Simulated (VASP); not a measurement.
A run of VASP 6.6.1:

POSCAR

```
BN
1.0
    2.4509079424      0.0000000000      0.0000000000
   -1.2254539712      2.1225485404      0.0000000000
    0.0000000000      0.0000000000      6.8894837840
B N
2 2
Direct
    0.3333333333      0.6666666667      0.2500000000
    0.6666666667      0.3333333333      0.7500000000
    0.3333333333      0.6666666667      0.7500000000
    0.6666666667      0.3333333333      0.2500000000
```

INCAR.step1

```
SYSTEM = BN
PREC = Accurate ; ENCUT = 520
ISMEAR = 0 ; SIGMA = 0.02
LREAL = .False. ; LASPH = .True.
NELM = 60 ; NBANDS = 16
GGA = PE ; ALGO = Normal
EDIFF = 1E-4 ; LWAVE = .True.
LCHARG = .False.
```

File INCAR.step2:

```
SYSTEM = BN
PREC = Accurate ; ENCUT = 520
EDIFF = 1E-7 ; ISMEAR = 0
SIGMA = 0.02 ; LREAL = .False.
LASPH = .True. ; NELM = 60
ALGO = Normal ; ISIF = 2
LWAVE = .False. ; LCHARG = .False.
METAGGA = R2SCAN ; LMIXTAU = .True.
NBANDS = 16 ; ISTART = 1
```

Contents of KPOINTS:

```
regular mesh
0
Gamma
  12 12 4
  0 0 0
```

Potentials or basis: VASP PAW PBE potentials, release 64 (B, N).

The run is started by

```console
$ cat potpaw_PBE.64/B/POTCAR potpaw_PBE.64/N/POTCAR > POTCAR
$ cp INCAR.step1 INCAR
$ mpirun -np 1 vasp_std > vasp.out
$ cp INCAR.step2 INCAR
$ mpirun -np 1 vasp_std > vasp.out
```

Hardware: 1 thread of Intel(R) Xeon(R) 6975P-C (Granite Rapids), on a shared host.

Problem. How long does it take, and how much memory?

Solution. It took 61 s on 1 thread of Intel(R) Xeon(R) 6975P-C (Granite Rapids), on a shared host, peak memory 0.16 GiB. Counts: k points 57.
